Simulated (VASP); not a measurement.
# Ge2TeO (P4/mmm) in VASP: relaxation of cell and atoms with PBE

Aim: the relaxation of cell and atoms of Ge2TeO with PBE.

Everything below comes from runs of VASP 6.6.1. Logs are shortened: lines on timing, memory, paths and dates and some standing lists are left out, and cuts for length are marked.

## Step 1: The cell of the first run

It takes space group P4/mmm (No. 123, tetragonal). The conventional cell has a = 3.936 Å, b = 3.936 Å, c = 5.575 Å, α = 90.00°, β = 90.00°, γ = 90.00°. Within 3.7 Å of Ge (site symmetry 4/mmm) lie 4 Te at 2.78 Å and 2 O at 2.79 Å. Within 3.7 Å of Ge (site symmetry 4/mmm) lie 4 O at 2.78 Å and 2 Te at 2.79 Å. Te (site symmetry 4/mmm) has 6 Ge at 2.78 to 2.79 Å within 3.7 Å. O (site symmetry 4/mmm) has 6 Ge at 2.78 to 2.79 Å within 3.7 Å.

The cell was generated, and may not be a known phase.

## Step 2: Relaxation of cell and atoms, PBE

The input, INCAR:

```
SYSTEM = Ge2TeO
  ALGO = Normal
  EDIFF = 1E-7
  EDIFFG = -0.01
  ENCUT = 600
  GGA = PE
  GGA_COMPAT = .FALSE.
  IBRION = 2
  ISIF = 3
  ISMEAR = 0
  LASPH = .TRUE.
  LCHARG = .FALSE.
  LREAL = .FALSE.
  LWAVE = .FALSE.
  NELM = 120
  NELMIN = 4
  NSW = 100
  PREC = Accurate
  SIGMA = 0.1
```

The input, KPOINTS:

```
k-points
0
G
  12 12 8
  0 0 0
```

The input, POSCAR:

```
Ge2TeO
1.0
    3.9363203600      0.0000000000      0.0000000000
    0.0000000000      3.9363203600      0.0000000000
    0.0000000000      0.0000000000      5.5752407900
Ge Te O
2 1 1
Direct
    0.0000000000      0.0000000000      0.5000000000
    0.5000000000      0.5000000000      0.0000000000
    0.5000000000      0.5000000000      0.5000000000
    0.0000000000      0.0000000000      0.0000000000
```

Potentials or basis: VASP PAW PBE potentials, release 64 (Ge_d, Te, O).

Command:

```bash
> cat potpaw_PBE.64/Ge_d/POTCAR potpaw_PBE.64/Te/POTCAR potpaw_PBE.64/O/POTCAR > POTCAR
> mpirun -np 1 vasp_std > vasp.out
```

OUTCAR:

```text
SYSTEM = Ge2TeO
   EDIFF = 1E-7
   EDIFFG = -0.01
   ENCUT = 600
   GGA = PE
   IBRION = 2
   ISIF = 3
   ISMEAR = 0
   LASPH = .TRUE.
   LREAL = .FALSE.
   NELM = 120
   NELMIN = 4
   NSW = 100
   PREC = Accurate

 ion  position               nearest neighbor table
   1  0.000  0.000  0.500-   3 2.78   3 2.78   3 2.78   3 2.78
   2  0.500  0.500  0.000-   3 2.79   3 2.79
   3  0.500  0.500  0.500-   1 2.78   1 2.78   1 2.78   1 2.78   2 2.79   2 2.79
   4  0.000  0.000  0.000-

  LATTYP: Found a simple tetragonal cell.
 ALAT       =     3.9363203600
 C/A-ratio  =     1.4163584973

  Lattice vectors:

 A1 = (   3.9363203600,   0.0000000000,   0.0000000000)
 A2 = (   0.0000000000,   3.9363203600,   0.0000000000)
 A3 = (   0.0000000000,   0.0000000000,   5.5752407900)

Analysis of symmetry for initial positions (statically):
=====================================================================
 Subroutine PRICEL returns:
 Original cell was already a primitive cell.

 Routine SETGRP: Setting up the symmetry group for a
 simple tetragonal supercell.

 Subroutine GETGRP returns: Found 16 space group operations
 (whereof 16 operations were pure point group operations)
 out of a pool of 16 trial point group operations.

The static configuration has the point symmetry D_4h.

Analysis of symmetry for dynamics (positions and initial velocities):
=====================================================================
 Subroutine PRICEL returns:
 Original cell was already a primitive cell.

 Routine SETGRP: Setting up the symmetry group for a
 simple tetragonal supercell.

 Subroutine GETGRP returns: Found 16 space group operations
 (whereof 16 operations were pure point group operations)
 out of a pool of 16 trial point group operations.

The dynamic configuration has the point symmetry D_4h.

 Subroutine INISYM returns: Found 16 space group operations
 (whereof 16 operations are pure point group operations),
 and found     1 'primitive' translations

----------------------------------------------------------------------------------------

                                     Primitive cell

  volume of cell :      86.3862

  direct lattice vectors                    reciprocal lattice vectors
     3.936320360  0.000000000  0.000000000     0.254044363  0.000000000  0.000000000
     0.000000000  3.936320360  0.000000000     0.000000000  0.254044363  0.000000000
     0.000000000  0.000000000  5.575240790     0.000000000  0.000000000  0.179364450

  length of vectors
     3.936320360  3.936320360  5.575240790     0.254044363  0.254044363  0.179364450

  position of ions in fractional coordinates (direct lattice)
     0.000000000  0.000000000  0.500000000
     0.500000000  0.500000000  0.000000000
     0.500000000  0.500000000  0.500000000
     0.000000000  0.000000000  0.000000000

  ion indices of the primitive-cell ions
   primitive index   ion index
                 1           1
                 2           2
                 3           3
                 4           4

----------------------------------------------------------------------------------------

 KPOINTS: k-points

Automatic generation of k-mesh.
 Grid dimensions read from file:
 generate k-points for:   12   12    8

 Generating k-lattice:

  Cartesian coordinates                     Fractional coordinates (reciprocal lattice)
     0.021170364  0.000000000  0.000000000     0.083333333  0.000000000  0.000000000
     0.000000000  0.021170364  0.000000000     0.000000000  0.083333333  0.000000000
     0.000000000  0.000000000  0.022420556     0.000000000  0.000000000  0.125000000

  Length of vectors
     0.021170364  0.021170364  0.022420556

  Shift w.r.t. Gamma in fractional coordinates (k-lattice)
     0.000000000  0.000000000  0.000000000

 Subroutine IBZKPT returns following result:
 ===========================================

 Found    140 irreducible k-points:

 Following reciprocal coordinates:
            Coordinates               Weight
  0.000000  0.000000  0.000000      1.000000
  0.083333  0.000000  0.000000      4.000000
  0.166667  0.000000  0.000000      4.000000
  0.250000  0.000000  0.000000      4.000000
  0.333333  0.000000  0.000000      4.000000
  0.416667  0.000000  0.000000      4.000000
[... 16 lines left out ...]
  0.333333  0.333333  0.000000      4.000000
  0.416667  0.333333  0.000000      8.000000
 [... further k-points ...]
   k-points           NKPTS =    140   k-points in BZ     NKDIM =    140   number of bands    NBANDS=     24
   number of dos      NEDOS =    301   number of ions     NIONS =      4
   total plane-waves  NPLWV =  49152
   dimension x,y,z NGX =    32 NGY =   32 NGZ =   48
   dimension x,y,z NGXF=    64 NGYF=   64 NGZF=   96
   ions per type =               2   1   1
   NGX,Y,Z   is equivalent  to a cutoff of  13.51, 13.51, 14.31 a.u.
   NGXF,Y,Z  is equivalent  to a cutoff of  27.03, 27.03, 28.63 a.u.
 SYSTEM =  Ge2TeO
   PREC   = accura    normal or accurate (medium, high low for compatibility)
   ISTART =      0    job   : 0-new  1-cont  2-samecut
   ICHARG =      2    charge: 1-file 2-atom 10-const
   ISPIN  =      1    spin polarized calculation?
   LNONCOLLINEAR =      F non collinear calculations
   LSORBIT =      F    spin-orbit coupling
   LASPH  =      T    aspherical Exc in radial PAW
   ENCUT  =  600.0 eV  44.10 Ry    6.64 a.u.   7.86  7.86 11.14*2*pi/ulx,y,z
   NELM   =    120;   NELMIN=  4; NELMDL= -5     # of ELM steps
   EDIFF  = 0.1E-06   stopping-criterion for ELM
   LREAL  =      F    real-space projection
   EDIFFG = -.1E-01   stopping-criterion for IOM
   NSW    =    100    number of steps for IOM
   IBRION =      2    ionic relax: 0-MD 1-quasi-New 2-CG
   NFREE  =      1    steps in history (QN), initial steepest desc. (CG)
   ISIF   =      3    stress and relaxation
   ISYM   =      2    0-nonsym 1-usesym 2-fastsym
   POTIM  = 0.5000    time-step for ionic-motion
   TEBEG  =    0.0;   TEEND  =   0.0 temperature during run
   PSTRESS=    0.0 pullay stress
   NELECT =      40.0000    total number of electrons
   NUPDOWN=      -1.0000    fix difference up-down
   EMIN   =  10.00;   EMAX   =-10.00  energy-range for DOS
   EFERMI =   0.00;   METHOD = LEGACY
   ISMEAR =     0;   SIGMA  =   0.10  broadening in eV -4-tet -1-fermi 0-gaus
   EFERMI_NEDOS =   21; number of points for ismear=-14 and -15
   IALGO  =     38    algorithm
   IMIX   =      4    mixing-type and parameters
     AMIX     =   0.40;   BMIX     =  1.00
     AMIX_MAG =   1.60;   BMIX_MAG =  1.00
  volume/ion in A,a.u.               =      21.60       145.74
  Fermi-wavevector in a.u.,A,eV,Ry     =   1.266524  2.393383 21.824865  1.604082
  Thomas-Fermi vector in A             =   2.399720
   LORBIT       =      0    0 simple, 1 ext, 2 COOP (PROOUT), +10 PAW based schemes
   GGA     = PE    functional components
   LHFCALC =     F    Hartree Fock is set to
   AEXX    =    0.0000 exact exchange contribution
   IVDW    =     0    specifies the selected vdW correction
   LEPSILON=     F    determine dielectric tensor
   LRPA    =     F    only Hartree local field effects (RPA)
 conjugate gradient relaxation of ions
 non-spin polarized calculation
 Gauss-broadening in eV      SIGMA  =   0.10
  energy-cutoff  :      600.00
  volume of cell :       86.39
 maximum number of plane-waves:      2916
 NGX is ok and might be reduce to    32
   NGX = 15   NGY = 15   NGZ = 23

--------------------------------------- Ionic step        1  -------------------------------------------

 number of electron      40.0000014 magnetization

 Free energy of the ion-electron system (eV)
  ---------------------------------------------------
  ext. energy  EPLUGINS =         0.00000000
  ---------------------------------------------------
  free energy    TOTEN  =       -16.49317906 eV

  energy without entropy =      -16.48691156  energy(sigma->0) =      -16.49004531

------------------------ aborting loop because EDIFF is reached ----------------------------------------

  FORCE on cell =-STRESS in cart. coord.  units (eV):
  Direction    XX          YY          ZZ          XY          YZ          ZX
  --------------------------------------------------------------------------------------
  -------------------------------------------------------------------------------------
  Total       -0.1745519     -0.1745519     -0.4584146      0.0000000      0.0000000      0.0000000
  in kB       -3.2373582     -3.2373582     -8.5020669      0.0000000      0.0000000      0.0000000
  external PRESSURE =      -4.9922611 kB  Pullay stress =       0.0000000 kB

 VOLUME and BASIS-vectors are now :
 -----------------------------------------------------------------------------
  energy-cutoff  :      600.00
  volume of cell :       86.39
      direct lattice vectors                 reciprocal lattice vectors
     3.936320360  0.000000000  0.000000000     0.254044363  0.000000000  0.000000000
     0.000000000  3.936320360  0.000000000     0.000000000  0.254044363  0.000000000
     0.000000000  0.000000000  5.575240790     0.000000000  0.000000000  0.179364450
[... 115 lines left out ...]
 POSITION                                       TOTAL-FORCE (eV/Angst)
 -----------------------------------------------------------------------------------
      0.00000      0.00000      2.77053         0.000000      0.000000      0.000000
      1.96356      1.96356      0.00000         0.000000     -0.000000      0.000000
      1.96356      1.96356      2.77053         0.000000      0.000000      0.000000
      0.00000      0.00000      0.00000         0.000000      0.000000      0.000000
 -----------------------------------------------------------------------------------
    total drift:                                0.000000     -0.000000     -0.000000

  FREE ENERGIE OF THE ION-ELECTRON SYSTEM (eV)
  ---------------------------------------------------
  free  energy   TOTEN  =       -16.4950028414 eV

  energy  without entropy=      -16.4886960855  energy(sigma->0) =      -16.49184946

--------------------------------------- Ionic step        5  -------------------------------------------

 number of electron      40.0000015 magnetization

 Free energy of the ion-electron system (eV)
  ---------------------------------------------------
  ext. energy  EPLUGINS =         0.00000000
  ---------------------------------------------------
  free energy    TOTEN  =       -16.49514707 eV

  energy without entropy =      -16.48900525  energy(sigma->0) =      -16.49207616

 E-fermi :   5.2514     XC(G=0):  -9.9753

 val. band max:        5.2448015998   @ k =   0.4167   0.0000   0.2500
 cond. band min:       5.2646199539   @ k =   0.3333   0.0833   0.3750
 fundamental gap:      0.0198183541
 Fermi energy:         5.2513681596

 k-point     1 :       0.0000    0.0000    0.0000
  band No.  band energies     occupation
      1     -19.9126      2.00000
      2     -19.8986      2.00000
      3     -19.8876      2.00000
      4     -19.8807      2.00000
      5     -19.8807      2.00000
      6     -19.6527      2.00000
[... 16 lines left out ...]
     23       8.8567      0.00000
     24       8.8567      0.00000
[... 598 lines left out ...]
      2     -19.9025      2.00000
      3     -19.8850      2.00000
      4     -19.8819      2.00000
      5     -19.8816      2.00000
      6     -19.6463      2.00000
[... 16 lines left out ...]
     23       8.2717      0.00000
     24       9.3174      0.00000

 [... further k-points ...]
[... 5 lines left out ...]
  --------------------------------------------------------------------------------------
  -------------------------------------------------------------------------------------
  Total        0.0216311      0.0216311      0.0018420      0.0000000      0.0000000      0.0000000
  in kB        0.4053407      0.4053407      0.0345177      0.0000000      0.0000000      0.0000000
  external PRESSURE =       0.2817330 kB  Pullay stress =       0.0000000 kB

 VOLUME and BASIS-vectors are now :
 -----------------------------------------------------------------------------
  energy-cutoff  :      600.00
  volume of cell :       85.50
      direct lattice vectors                 reciprocal lattice vectors
     3.930914733  0.000000000  0.000000000     0.254393714  0.000000000  0.000000000
     0.000000000  3.930914733 -0.000000000     0.000000000  0.254393714 -0.000000000
     0.000000000  0.000000000  5.533257797     0.000000000  0.000000000  0.180725359

 POSITION                                       TOTAL-FORCE (eV/Angst)
 -----------------------------------------------------------------------------------
      0.00000      0.00000      2.76663         0.000000      0.000000      0.000000
      1.96546      1.96546     -0.00000         0.000000     -0.000000      0.000000
      1.96546      1.96546      2.76663         0.000000      0.000000      0.000000
      0.00000      0.00000     -0.00000         0.000000      0.000000      0.000000
 -----------------------------------------------------------------------------------
    total drift:                                0.000000     -0.000000     -0.000000

  FREE ENERGIE OF THE ION-ELECTRON SYSTEM (eV)
  ---------------------------------------------------
  free  energy   TOTEN  =       -16.4951470664 eV

  energy  without entropy=      -16.4890052452  energy(sigma->0) =      -16.49207616

 reached required accuracy - stopping structural energy minimisation
```

Run time: 9.1 min. Hardware: 1 thread of AMD EPYC 9R45 (Zen 5), shared host; peak memory 0.46 GiB.

What came out:

```yaml
Free_energy: -16.4951 eV
Relaxed_volume: 21.38 Å³/atom
Relaxed_cell: a = 3.931 Å, b = 3.931 Å, c = 5.533 Å, α = 90.00°, β = 90.00°, γ = 90.00°
Space_group_after_relaxing_to_0.1_Å: P4/mmm (No. 123)
Energy_gained_by_relaxing: 0.5 meV/atom
Ionic_steps: 5
Pressure_after_relaxing: 0.0 GPa
Band_gap_on_the_k_mesh: zero (bands 20 and 21 overlap by 0.79 eV)
```

The path:
| step | energy change (eV) | largest force (eV/Å) | pressure (GPa) | volume (Å³) |
| --- | --- | --- | --- | --- |
| 1 | 0.0000 | 0.0000 | -0.50 | 86.39 |
| 2 | -0.0018 | 0.0000 | 0.01 | 85.55 |
| 3 | -0.0018 | 0.0000 | 0.05 | 85.47 |
| 4 | -0.0018 | 0.0000 | 0.12 | 85.46 |
| 5 | -0.0020 | 0.0000 | 0.03 | 85.50 |

Final structure:
```xyz
4
Lattice="3.9309 0.0000 0.0000 0.0000 3.9309 0.0000 0.0000 0.0000 5.5333" Properties=species:S:1:pos:R:3 pbc="T T T"
Ge    0.0000    0.0000    2.7666
Ge    1.9655    1.9655    0.0000
Te    1.9655    1.9655    2.7666
O     0.0000    0.0000    0.0000
```

Caveat: spin-orbit coupling is left out, which moves the levels of the heavy elements.
